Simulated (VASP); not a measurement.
A run of VASP 6.6.1 is set up as follows.

INCAR

```
ALGO = Normal ; EDIFF = 1E-6
ENCUT = 520 ; GGA = PE
ISIF = 2 ; ISMEAR = 0
ISPIN = 2 ; LASPH = True
LCHARG = False ; LORBIT = 11
LREAL = False ; LWAVE = False
MAGMOM = 0 1 1 1 1 ; NBANDS = 26
NELM = 150 ; PREC = Accurate
SIGMA = 0.1
```

KPOINTS

```
k-points
0
Gamma
  6 6 6
```

POSCAR

```
AlO4
1.0
   -2.6538763900      2.6538763900      1.6474232200
    2.6538763900     -2.6538763900      1.6474232200
    2.6538763900      2.6538763900     -1.6474232200
Al O
1 4
Direct
    0.0000000000      0.0000000000      0.0000000000
    0.1997231400      0.3999603200      0.5996834600
    0.8002768600      0.6000396800      0.4003165400
    0.3999603200      0.8002768600      0.2002371800
    0.6000396800      0.1997231400      0.7997628200
```

Potentials or basis: VASP PAW PBE potentials, release 64 (Al, O).

The run is started by

```bash
$ cat potpaw_PBE.64/Al/POTCAR potpaw_PBE.64/O/POTCAR > POTCAR
$ mpirun -np 1 vasp_std > vasp.out
```

Problem. Predict the net moment.

Solution. 5.00 μB per cell.

Problem. What does it give for the pressure?

Solution. -7.3 GPa.

Problem. Predict the largest force.

Solution. 1.430 eV/Å.

Forces on the atoms (eV/Å):
```
Al   0.000  0.000  0.000
O   -0.665  1.266  0.000
O    0.665 -1.266  0.000
O   -1.266 -0.665  0.000
O    1.266  0.665  0.000
```

Caveat: the k points lie up to 0.37 Å⁻¹ apart, too coarse for converged energies and pressures of a metal; forces of over 1 eV/Å act on the atoms, so gaps and moduli don't describe the material at rest.

Timing: the PBE single point behind this (5 atoms in its input) took 62 s of wall time on one MPI rank of AMD EPYC 7R13 (Zen 3). The host was shared, so the time is rough.
